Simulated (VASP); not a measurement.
# Ga4As3P (Cm) in VASP: single point with PBE

Aim: the single point of Ga4As3P with PBE.

Everything below comes from runs of VASP 6.6.1. Logs are shortened: lines on timing, memory, paths and dates and some standing lists are left out, and cuts for length are marked.

### Step 1. The cell of the first run

It takes space group Cm (No. 8, monoclinic). Conventional cell: a = 13.326 Å, b = 4.022 Å, c = 6.958 Å, α = 90.00°, β = 100.06°, γ = 90.00°. Within 3.2 Å of P (site symmetry m) lie 4 Ga at 2.39 to 2.42 Å. Within 3.3 Å of As (site symmetry m) lie 4 Ga at 2.48 to 2.50 Å. As (site symmetry m) has 4 Ga at 2.47 to 2.49 Å within 3.3 Å. As (site symmetry m) has 4 Ga at 2.47 to 2.48 Å within 3.3 Å. Within 3.2 Å of Ga (site symmetry m) lie 2 P at 2.42 Å and 2 As at 2.48 to 2.50 Å. Ga (site symmetry m) has 1 P at 2.40 Å and 3 As at 2.48 to 2.49 Å within 3.2 Å. Within 3.2 Å of Ga (site symmetry m) lie 1 P at 2.39 Å and 3 As at 2.47 Å. Within 3.3 Å of Ga (site symmetry m) lie 4 As at 2.47 to 2.48 Å.

### Step 2. Single point, PBE

Input file INCAR:

```
ALGO = Normal ; EDIFF = 1E-6
ENCUT = 500 ; GGA = PE
GGA_COMPAT = F ; ISIF = 2
ISMEAR = -1 ; LASPH = T
LCHARG = F ; LREAL = F
LWAVE = F ; NBANDS = 46
NELM = 120 ; PREC = Accurate
SIGMA = 0.02
```

Input file KPOINTS:

```
k-points
0
Gamma
  6 6 4
```

Input file POSCAR:

```
Ga4As3P
1.0
    6.6628972040     -2.0110628485     -0.0021879407
    6.6628972040      2.0110628485     -0.0021879407
   -1.2136861938      0.0000000000      6.8513412692
P As Ga
1 3 4
Direct
   -0.0003543498     -0.0003543498     -0.0003700676
    0.5002188561      0.5002188561      0.5002570115
    0.7492573223      0.7492573223      0.2468712760
    0.2508450724      0.2508450724      0.7531806590
    0.4400452365      0.4400452365      0.8209426724
    0.9388108918      0.9388108918      0.3052479176
    0.1821032579      0.1821032579      0.0613285376
    0.6890737128      0.6890737128      0.5625419934
```

Potentials or basis: VASP PAW PBE potentials, release 64 (P, As, Ga_d).

Command:

```
$ cat potpaw_PBE.64/P/POTCAR potpaw_PBE.64/As/POTCAR potpaw_PBE.64/Ga_d/POTCAR > POTCAR
$ mpirun -np 1 vasp_std > vasp.out
```

OUTCAR:

```text
EDIFF = 1E-6
   ENCUT = 500
   GGA = PE
   ISIF = 2
   ISMEAR = -1
   LASPH = T
   LREAL = F
   NELM = 120
   PREC = Accurate

 ion  position               nearest neighbor table
   1  1.000  1.000  1.000-   7 2.39   6 2.40   5 2.42   5 2.42
   2  0.500  0.500  0.500-   8 2.48   6 2.48   6 2.48   5 2.50
   3  0.749  0.749  0.247-   8 2.47   7 2.47   7 2.47   6 2.49
   4  0.251  0.251  0.753-   8 2.47   8 2.47   7 2.47   5 2.48
   5  0.440  0.440  0.821-   1 2.42   1 2.42   4 2.48   2 2.50
   6  0.939  0.939  0.305-   1 2.40   2 2.48   2 2.48   3 2.49
   7  0.182  0.182  0.061-   1 2.39   3 2.47   3 2.47   4 2.47
   8  0.689  0.689  0.563-   3 2.47   4 2.47   4 2.47   2 2.48

  LATTYP: Found a base centered monoclinic cell.
 ALAT       =    13.3257951265
 B/A-ratio  =     0.3018300716
 C/A-ratio  =     0.5221459976
 COS(beta)  =    -0.1747533916

  Lattice vectors:

 A1 = (   6.6628972040,  -2.0110628485,  -0.0021879407)
 A2 = (   6.6628972040,   2.0110628485,  -0.0021879407)
 A3 = (  -1.2136861938,   0.0000000000,   6.8513412692)

Analysis of symmetry for initial positions (statically):
=====================================================================
 Subroutine PRICEL returns:
 Original cell was already a primitive cell.

 Routine SETGRP: Setting up the symmetry group for a
 base centered monoclinic supercell.

 Subroutine GETGRP returns: Found  2 space group operations
 (whereof  2 operations were pure point group operations)
 out of a pool of  4 trial point group operations.

The static configuration has the point symmetry C_1h.

Analysis of symmetry for dynamics (positions and initial velocities):
=====================================================================
 Subroutine PRICEL returns:
 Original cell was already a primitive cell.

 Routine SETGRP: Setting up the symmetry group for a
 base centered monoclinic supercell.

 Subroutine GETGRP returns: Found  2 space group operations
 (whereof  2 operations were pure point group operations)
 out of a pool of  4 trial point group operations.

The dynamic configuration has the point symmetry C_1h.

 Subroutine INISYM returns: Found  2 space group operations
 (whereof  2 operations are pure point group operations),
 and found     1 'primitive' translations

----------------------------------------------------------------------------------------

                                     Primitive cell

  volume of cell :     183.5985

  direct lattice vectors                    reciprocal lattice vectors
     6.662897204 -2.011062848 -0.002187941     0.075046796 -0.248624751  0.013294223
     6.662897204  2.011062848 -0.002187941     0.075046796  0.248624751  0.013294223
    -1.213686194  0.000000000  6.851341269     0.000047932  0.000000000  0.145965313

  length of vectors
     6.959782879  6.959782879  6.958010590     0.260044275  0.260044275  0.145965321

  position of ions in fractional coordinates (direct lattice)
     0.999645650  0.999645650  0.999629932
     0.500218856  0.500218856  0.500257011
     0.749257322  0.749257322  0.246871276
     0.250845072  0.250845072  0.753180659
     0.440045236  0.440045236  0.820942672
     0.938810892  0.938810892  0.305247918
     0.182103258  0.182103258  0.061328538
     0.689073713  0.689073713  0.562541993

  ion indices of the primitive-cell ions
   primitive index   ion index
                 1           1
                 2           2
                 3           3
                 4           4
                 5           5
                 6           6
                 7           7
                 8           8

----------------------------------------------------------------------------------------

 KPOINTS: k-points

Automatic generation of k-mesh.
 Grid dimensions read from file:
 generate k-points for:    6    6    4

 Generating k-lattice:

  Cartesian coordinates                     Fractional coordinates (reciprocal lattice)
     0.012507799 -0.041437459  0.002215704     0.166666667 -0.000000000 -0.000000000
     0.012507799  0.041437459  0.002215704    -0.000000000  0.166666667 -0.000000000
     0.000011983  0.000000000  0.036491328    -0.000000000 -0.000000000  0.250000000

  Length of vectors
     0.043340712  0.043340712  0.036491330

  Shift w.r.t. Gamma in fractional coordinates (k-lattice)
     0.000000000  0.000000000  0.000000000

 Subroutine IBZKPT returns following result:
 ===========================================

 Found     47 irreducible k-points:

 Following reciprocal coordinates:
            Coordinates               Weight
  0.000000  0.000000  0.000000      1.000000
  0.166667 -0.000000  0.000000      4.000000
  0.333333 -0.000000  0.000000      4.000000
  0.500000  0.000000  0.000000      2.000000
  0.166667  0.166667  0.000000      2.000000
  0.333333  0.166667  0.000000      4.000000
[... 16 lines left out ...]
 -0.333333  0.166667  0.250000      4.000000
 -0.166667  0.166667  0.250000      4.000000
 [... further k-points ...]
   k-points           NKPTS =     47   k-points in BZ     NKDIM =     47   number of bands    NBANDS=     46
   number of dos      NEDOS =    301   number of ions     NIONS =      8
   total plane-waves  NPLWV = 157464
   dimension x,y,z NGX =    54 NGY =   54 NGZ =   54
   dimension x,y,z NGXF=   108 NGYF=  108 NGZF=  108
   ions per type =               1   3   4
   NGX,Y,Z   is equivalent  to a cutoff of  12.90, 12.90, 12.90 a.u.
   NGXF,Y,Z  is equivalent  to a cutoff of  25.80, 25.80, 25.80 a.u.
 SYSTEM =  unknown system
   PREC   = accura    normal or accurate (medium, high low for compatibility)
   ISTART =      0    job   : 0-new  1-cont  2-samecut
   ICHARG =      2    charge: 1-file 2-atom 10-const
   ISPIN  =      1    spin polarized calculation?
   LNONCOLLINEAR =      F non collinear calculations
   LSORBIT =      F    spin-orbit coupling
   LASPH  =      T    aspherical Exc in radial PAW
   ENCUT  =  500.0 eV  36.75 Ry    6.06 a.u.  12.69 12.69 12.69*2*pi/ulx,y,z
   NELM   =    120;   NELMIN=  2; NELMDL= -5     # of ELM steps
   EDIFF  = 0.1E-05   stopping-criterion for ELM
   LREAL  =      F    real-space projection
   EDIFFG = 0.1E-04   stopping-criterion for IOM
   NSW    =      0    number of steps for IOM
   IBRION =     -1    ionic relax: 0-MD 1-quasi-New 2-CG
   NFREE  =      0    steps in history (QN), initial steepest desc. (CG)
   ISIF   =      2    stress and relaxation
   ISYM   =      2    0-nonsym 1-usesym 2-fastsym
   POTIM  = 0.5000    time-step for ionic-motion
   TEBEG  =    0.0;   TEEND  =   0.0 temperature during run
   PSTRESS=    0.0 pullay stress
   NELECT =      72.0000    total number of electrons
   NUPDOWN=      -1.0000    fix difference up-down
   EMIN   =  10.00;   EMAX   =-10.00  energy-range for DOS
   EFERMI =   0.00;   METHOD = LEGACY
   ISMEAR =    -1;   SIGMA  =   0.02  broadening in eV -4-tet -1-fermi 0-gaus
   EFERMI_NEDOS =   21; number of points for ismear=-14 and -15
   IALGO  =     38    algorithm
   IMIX   =      4    mixing-type and parameters
     AMIX     =   0.40;   BMIX     =  1.00
     AMIX_MAG =   1.60;   BMIX_MAG =  1.00
  volume/ion in A,a.u.               =      22.95       154.87
  Fermi-wavevector in a.u.,A,eV,Ry     =   1.198292  2.264443 19.536654  1.435904
  Thomas-Fermi vector in A             =   2.334185
   LORBIT       =      0    0 simple, 1 ext, 2 COOP (PROOUT), +10 PAW based schemes
   GGA     = PE    functional components
   LHFCALC =     F    Hartree Fock is set to
   AEXX    =    0.0000 exact exchange contribution
   IVDW    =     0    specifies the selected vdW correction
   LEPSILON=     F    determine dielectric tensor
   LRPA    =     F    only Hartree local field effects (RPA)
 non-spin polarized calculation
  energy-cutoff  :      500.00
  volume of cell :      183.60
 maximum number of plane-waves:      4717
 NGX is ok and might be reduce to    54
   NGX = 25   NGY = 25   NGZ = 25

 number of electron      72.0000000 magnetization

 Free energy of the ion-electron system (eV)
  ---------------------------------------------------
  ext. energy  EPLUGINS =         0.00000000
  ---------------------------------------------------
  free energy    TOTEN  =       -33.89018986 eV

  energy without entropy =      -33.89018977  energy(sigma->0) =      -33.89018981

 E-fermi :   3.9735     XC(G=0):  -9.4569

 val. band max:        3.7358719273   @ k =   0.0000   0.0000   0.0000
 cond. band min:       4.2008294052   @ k =   0.0000   0.0000   0.0000
 fundamental gap:      0.4649574779
 Fermi energy:         3.9735223134

 k-point     1 :       0.0000    0.0000    0.0000
  band No.  band energies     occupation
      1     -11.0943      2.00000
      2     -11.0771      2.00000
      3     -11.0360      2.00000
      4     -11.0275      2.00000
      5     -11.0025      2.00000
      6     -10.9864      2.00000
[... 38 lines left out ...]
     45       8.3410      0.00000
     46       8.3479      0.00000

 k-point     2 :       0.1667   -0.0000    0.0000
  band No.  band energies     occupation
      1     -11.0926      2.00000
      2     -11.0776      2.00000
      3     -11.0436      2.00000
      4     -11.0267      2.00000
      5     -10.9990      2.00000
      6     -10.9840      2.00000
[... 38 lines left out ...]
     45       8.0706      0.00000
     46       8.3930      0.00000

 k-point     3 :       0.3333   -0.0000    0.0000
  band No.  band energies     occupation
      1     -11.0940      2.00000
      2     -11.0800      2.00000
      3     -11.0537      2.00000
      4     -11.0310      2.00000
      5     -10.9993      2.00000
      6     -10.9816      2.00000
[... 38 lines left out ...]
     45       9.0780      0.00000
     46       9.2721      0.00000

 k-point     4 :       0.5000    0.0000    0.0000
  band No.  band energies     occupation
      1     -11.0973      2.00000
      2     -11.0817      2.00000
      3     -11.0563      2.00000
      4     -11.0372      2.00000
      5     -11.0011      2.00000
      6     -10.9833      2.00000
[... 920 lines left out ...]
     45       8.7056      0.00000
     46       8.7940      0.00000

 k-point    23 :      -0.3333    0.1667    0.2500
  band No.  band energies     occupation
      1     -11.0994      2.00000
      2     -11.0860      2.00000
      3     -11.0553      2.00000
      4     -11.0376      2.00000
      5     -11.0000      2.00000
      6     -10.9841      2.00000
[... 38 lines left out ...]
     45       9.0781      0.00000
     46       9.3869      0.00000

 k-point    24 :      -0.1667    0.1667    0.2500
  band No.  band energies     occupation
      1     -11.0951      2.00000
      2     -11.0833      2.00000
      3     -11.0508      2.00000
      4     -11.0313      2.00000
      5     -10.9997      2.00000
      6     -10.9812      2.00000
[... 38 lines left out ...]
     45       8.8199      0.00000
     46       9.3842      0.00000

 [... further k-points ...]
[... 5 lines left out ...]
  --------------------------------------------------------------------------------------
  -------------------------------------------------------------------------------------
  Total        0.1519208      0.1572685      0.1541301      0.0000000      0.0000000     -0.0023189
  in kB        1.3257413      1.3724078      1.3450211      0.0000000      0.0000000     -0.0202359
  external PRESSURE =       1.3477234 kB  Pullay stress =       0.0000000 kB

 VOLUME and BASIS-vectors are now :
 -----------------------------------------------------------------------------
  energy-cutoff  :      500.00
  volume of cell :      183.60
      direct lattice vectors                 reciprocal lattice vectors
     6.662897204 -2.011062848 -0.002187941     0.075046796 -0.248624751  0.013294223
     6.662897204  2.011062848 -0.002187941     0.075046796  0.248624751  0.013294223
    -1.213686194  0.000000000  6.851341269     0.000047932  0.000000000  0.145965313

 POSITION                                       TOTAL-FORCE (eV/Angst)
 -----------------------------------------------------------------------------------
     12.10784      0.00000      6.84443         0.001623      0.000000      0.002036
      6.05866      0.00000      3.42524         0.000104      0.000000     -0.000032
      9.68482      0.00000      1.68812        -0.000044      0.000000     -0.000877
      2.42858      0.00000      5.15920        -0.000016      0.000000      0.000578
      4.86759      0.00000      5.62263         0.006057      0.000000      0.012372
     12.13993      0.00000      2.08725         0.006371      0.000000     -0.012141
      2.35224      0.00000      0.41939        -0.013797      0.000000     -0.002389
      8.49971      0.00000      3.85115        -0.000297      0.000000      0.000453
 -----------------------------------------------------------------------------------
    total drift:                                0.000150     -0.000000      0.001778

  FREE ENERGIE OF THE ION-ELECTRON SYSTEM (eV)
  ---------------------------------------------------
  free  energy   TOTEN  =       -33.8901898557 eV

  energy  without entropy=      -33.8901897731  energy(sigma->0) =      -33.89018981
```

It took 12 min on 1 thread of Oxide Virtual Turin-like, shared host; peak memory 0.56 GiB.

What came out:

```
Free energy            : -33.8902 eV
Pressure               : 0.1 GPa
Largest force          : 0.014 eV/Å
Band gap on the k mesh : 0.46 eV
```

Forces on the atoms (eV/Å):
```
P    0.002  0.000  0.002
As   0.000  0.000  0.000
As   0.000  0.000 -0.001
As   0.000  0.000  0.001
Ga   0.006  0.000  0.012
Ga   0.006  0.000 -0.012
Ga  -0.014  0.000 -0.002
Ga   0.000  0.000  0.000
```

Levels at points of the mesh, in eV from the valence-band top:
```tsv
k point	band 33	band 34	band 35	band 36	band 37	band 38	band 39	band 40
(0.00, 0.00, 0.00)	-1.08	-0.04	-0.01	0.00	0.46	0.99	2.08	2.33
(0.50, 0.00, 0.00)	-2.60	-2.48	-1.75	-1.57	2.89	2.98	3.03	3.10
(0.50, 0.50, 0.00)	-0.81	-0.70	-0.52	-0.52	0.99	1.29	1.52	1.58
(0.00, 0.00, 0.50)	-1.22	-1.13	-1.05	-0.98	2.11	2.52	2.54	2.56
(0.50, 0.00, 0.50)	-2.06	-1.84	-1.10	-1.09	1.00	1.53	1.69	2.15
(0.50, 0.50, 0.50)	-1.96	-1.81	-0.82	-0.56	1.91	2.22	2.30	2.32
```

Caveat: semilocal functionals underestimate gaps, and a narrow one can read as zero.
